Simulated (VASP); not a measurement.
# Tl (I4/mmm) in VASP: single point with r2SCAN

Aim: the single point of Tl with r2SCAN.

Everything below comes from runs of VASP 6.6.1. Logs are shortened: lines on timing, memory, paths and dates and some standing lists are left out, and cuts for length are marked.

### Step 1. The cell of the first run

The structure is tetragonal, space group I4/mmm (No. 139). The conventional cell has a = 3.946 Å, b = 3.946 Å, c = 3.862 Å, α = 90.00°, β = 90.00°, γ = 90.00°. Tl (site symmetry 4/mmm) has 14 Tl at 3.39 to 3.95 Å within 4.5 Å.

### Step 2. Single point, r2SCAN

POSCAR

```
Tl
1.0
   -1.9729751310      1.9729751310      1.9309861379
    1.9729751310     -1.9729751310      1.9309861379
    1.9729751310      1.9729751310     -1.9309861379
Tl
1
Direct
    0.0000000000      0.0000000000      0.0000000000
```

INCAR.step1

```
SYSTEM = Tl
  ALGO = Normal
  EDIFF = 1E-4
  ENCUT = 520
  GGA = PE
  ISMEAR = 0
  LASPH = .True.
  LCHARG = .False.
  LREAL = .False.
  LWAVE = .True.
  NBANDS = 12
  NELM = 80
  PREC = Accurate
  SIGMA = 0.1
```

INCAR.step2

```
SYSTEM = Tl
  ALGO = Normal
  EDIFF = 1E-7
  ENCUT = 520
  ISIF = 2
  ISMEAR = 0
  ISTART = 1
  LASPH = .True.
  LCHARG = .False.
  LMIXTAU = .True.
  LREAL = .False.
  LWAVE = .False.
  METAGGA = R2SCAN
  NBANDS = 12
  NELM = 80
  PREC = Accurate
  SIGMA = 0.1
```

KPOINTS

```
k-points
0
Gamma
  16 16 16
  0 0 0
```

Potentials or basis: VASP PAW PBE potentials, release 64 (Tl_d).

Command:

```sh
$ cat potpaw_PBE.64/Tl_d/POTCAR > POTCAR
$ cp INCAR.step1 INCAR
$ mpirun -np 1 vasp_std > vasp.out
$ cp INCAR.step2 INCAR
$ mpirun -np 1 vasp_std > vasp.out
```

OUTCAR:

```text
SYSTEM = Tl
   EDIFF = 1E-7
   ENCUT = 520
   ISIF = 2
   ISMEAR = 0
   ISTART = 1
   LASPH = .True.
   LREAL = .False.
   METAGGA = R2SCAN
   NELM = 80
   PREC = Accurate

 ion  position               nearest neighbor table
   1  0.000  0.000  0.000-

  LATTYP: Found a body centered tetragonal cell.
 ALAT       =     3.9459502620
 C/A-ratio  =     0.9787179309

  Lattice vectors:

 A1 = (  -1.9729751310,   1.9729751310,   1.9309861379)
 A2 = (   1.9729751310,  -1.9729751310,   1.9309861379)
 A3 = (   1.9729751310,   1.9729751310,  -1.9309861379)

Analysis of symmetry for initial positions (statically):
=====================================================================
 Subroutine PRICEL returns:
 Original cell was already a primitive cell.

 Routine SETGRP: Setting up the symmetry group for a
 body centered tetragonal supercell.

 Subroutine GETGRP returns: Found 16 space group operations
 (whereof 16 operations were pure point group operations)
 out of a pool of 16 trial point group operations.

The static configuration has the point symmetry D_4h.

Analysis of symmetry for dynamics (positions and initial velocities):
=====================================================================
 Subroutine PRICEL returns:
 Original cell was already a primitive cell.

 Routine SETGRP: Setting up the symmetry group for a
 body centered tetragonal supercell.

 Subroutine GETGRP returns: Found 16 space group operations
 (whereof 16 operations were pure point group operations)
 out of a pool of 16 trial point group operations.

The dynamic configuration has the point symmetry D_4h.

 Subroutine INISYM returns: Found 16 space group operations
 (whereof 16 operations are pure point group operations),
 and found     1 'primitive' translations

----------------------------------------------------------------------------------------

                                     Primitive cell

  volume of cell :      30.0665

  direct lattice vectors                    reciprocal lattice vectors
    -1.972975131  1.972975131  1.930986138     0.000000000  0.253424380  0.258935054
     1.972975131 -1.972975131  1.930986138     0.253424380  0.000000000  0.258935054
     1.972975131  1.972975131 -1.930986138     0.253424380  0.253424380  0.000000000

  length of vectors
     3.393224013  3.393224013  3.393224013     0.362313785  0.362313785  0.358396196

[... 85 lines left out ...]
   ISYM   =      2    0-nonsym 1-usesym 2-fastsym
   POTIM  = 0.5000    time-step for ionic-motion
   TEBEG  =    0.0;   TEEND  =   0.0 temperature during run
   PSTRESS=    0.0 pullay stress
   NELECT =      13.0000    total number of electrons
   NUPDOWN=      -1.0000    fix difference up-down
   EMIN   =  10.00;   EMAX   =-10.00  energy-range for DOS
   EFERMI =   0.00;   METHOD = LEGACY
   ISMEAR =     0;   SIGMA  =   0.10  broadening in eV -4-tet -1-fermi 0-gaus
   EFERMI_NEDOS =   21; number of points for ismear=-14 and -15
   IALGO  =     38    algorithm
   IMIX   =      4    mixing-type and parameters
     AMIX     =   0.40;   BMIX     =  1.00
     AMIX_MAG =   1.60;   BMIX_MAG =  1.00
  volume/ion in A,a.u.               =      30.07       202.90
  Fermi-wavevector in a.u.,A,eV,Ry     =   1.237927  2.339343 20.850440  1.532464
  Thomas-Fermi vector in A             =   2.372474
   LORBIT       =      0    0 simple, 1 ext, 2 COOP (PROOUT), +10 PAW based schemes
   METAGGA = R2SCAN    functional components
   LHFCALC =     F    Hartree Fock is set to
   AEXX    =    0.0000 exact exchange contribution
   IVDW    =     0    specifies the selected vdW correction
   LEPSILON=     F    determine dielectric tensor
   LRPA    =     F    only Hartree local field effects (RPA)
 non-spin polarized calculation
 Gauss-broadening in eV      SIGMA  =   0.10
  energy-cutoff  :      520.00
  volume of cell :       30.07
 maximum number of plane-waves:       832
 NGX is ok and might be reduce to    28
   NGX = 13   NGY = 13   NGZ = 13

 number of electron      13.0000003 magnetization

 Free energy of the ion-electron system (eV)
  ---------------------------------------------------
  ext. energy  EPLUGINS =         0.00000000
  ---------------------------------------------------
  free energy    TOTEN  =       -53.17389824 eV

  energy without entropy =      -53.17113969  energy(sigma->0) =      -53.17251897

 E-fermi :   6.0243     XC(G=0): -10.5466

 val. band max:        6.0237090958   @ k =   0.5000   0.2500   0.0625
 cond. band min:       6.0453374575   @ k =  -0.3125   0.4375   0.0625
 fundamental gap:      0.0216283617
 Fermi energy:         6.0242688241

 k-point     1 :       0.0000    0.0000    0.0000
  band No.  band energies     occupation
      1      -6.1684      2.00000
      2      -6.1422      2.00000
      3      -6.1422      2.00000
      4      -5.7679      2.00000
      5      -5.7423      2.00000
      6      -4.0818      2.00000
      7      16.5492      0.00000
      8      16.5492      0.00000
      9      16.7477      0.00000
     10      18.8899      0.00000
     11      18.8899      0.00000
     12      19.1362      0.00000
[... 331 lines left out ...]
 k-point    24 :      -0.0625    0.0625    0.0000
  band No.  band energies     occupation
      1      -6.1626      2.00000
      2      -6.1482      2.00000
      3      -6.1194      2.00000
      4      -5.7750      2.00000
      5      -5.7434      2.00000
      6      -3.9954      2.00000
      7      15.5717      0.00000
      8      16.4301      0.00000
      9      16.4320      0.00000
     10      18.5455      0.00000
     11      18.7906      0.00000
     12      19.0301      0.00000

 [... further k-points ...]

------------------------ aborting loop because EDIFF is reached ----------------------------------------

  FORCE on cell =-STRESS in cart. coord.  units (eV):
  Direction    XX          YY          ZZ          XY          YZ          ZX
  --------------------------------------------------------------------------------------
  -------------------------------------------------------------------------------------
  Total       -0.0129513     -0.0129513      0.0014567      0.0000000      0.0000000      0.0000000
  in kB       -0.6901453     -0.6901453      0.0776230      0.0000000      0.0000000      0.0000000
  external PRESSURE =      -0.4342225 kB  Pullay stress =       0.0000000 kB

 VOLUME and BASIS-vectors are now :
 -----------------------------------------------------------------------------
  energy-cutoff  :      520.00
  volume of cell :       30.07
      direct lattice vectors                 reciprocal lattice vectors
    -1.972975131  1.972975131  1.930986138     0.000000000  0.253424380  0.258935054
     1.972975131 -1.972975131  1.930986138     0.253424380  0.000000000  0.258935054
     1.972975131  1.972975131 -1.930986138     0.253424380  0.253424380  0.000000000

 POSITION                                       TOTAL-FORCE (eV/Angst)
 -----------------------------------------------------------------------------------
      0.00000      0.00000      0.00000         0.000000     -0.000000      0.000000
 -----------------------------------------------------------------------------------
    total drift:                               -0.000000     -0.000000     -0.000000

  FREE ENERGIE OF THE ION-ELECTRON SYSTEM (eV)
  ---------------------------------------------------
  free  energy   TOTEN  =       -53.1738982445 eV

  energy  without entropy=      -53.1711396902  energy(sigma->0) =      -53.17251897
```

OUTCAR.step1:

```text
SYSTEM = Tl
   EDIFF = 1E-4
   ENCUT = 520
   GGA = PE
   ISMEAR = 0
   LASPH = .True.
[... 579 lines left out ...]
 -----------------------------------------------------------------------------------
      0.00000      0.00000      0.00000        -0.000000      0.000000      0.000000
 -----------------------------------------------------------------------------------
    total drift:                               -0.000000     -0.000000     -0.000000

  FREE ENERGIE OF THE ION-ELECTRON SYSTEM (eV)
  ---------------------------------------------------
  free  energy   TOTEN  =        -2.2170434247 eV

  energy  without entropy=       -2.2143187789  energy(sigma->0) =       -2.21568110
```

It took 11 min on 1 thread of Intel Xeon 8259CL, shared host; peak memory 0.26 GiB.

What came out:

| Quantity | Value |
| --- | --- |
| Free energy | -53.1739 eV |
| Pressure | 0.0 GPa |
| Band gap on the k mesh | zero (an odd number of electrons rules out a gap without spin polarisation) |

Stress tensor (GPa, compression positive):
```
-0.07  0.00  0.00
 0.00 -0.07  0.00
 0.00  0.00  0.01
```

Levels at points of the mesh, in eV from the Fermi level:
```
           k point  band 2  band 3  band 4  band 5  band 6  band 7  band 8  band 9  band 10  band 11
(0.00, 0.00, 0.00)  -12.17  -12.17  -11.79  -11.77  -10.11   10.52   10.52   10.72    12.87    12.87
(0.50, 0.00, 0.00)  -12.30  -11.80  -11.77  -11.52   -5.27   -2.56    5.68    7.20    10.17    11.39
(0.50, 0.50, 0.00)  -12.29  -11.83  -11.79  -11.52   -5.39   -2.62    5.97    7.57    10.54    11.72
(0.50, 0.50, 0.50)  -12.35  -11.58  -11.58  -11.57   -2.02    1.35    1.35    1.76     6.67     6.93
```

Caveat: the PAW data sets were made with another functional, which shifts forces and pressure a little; spin-orbit coupling is left out, which moves the levels of the heavy elements.
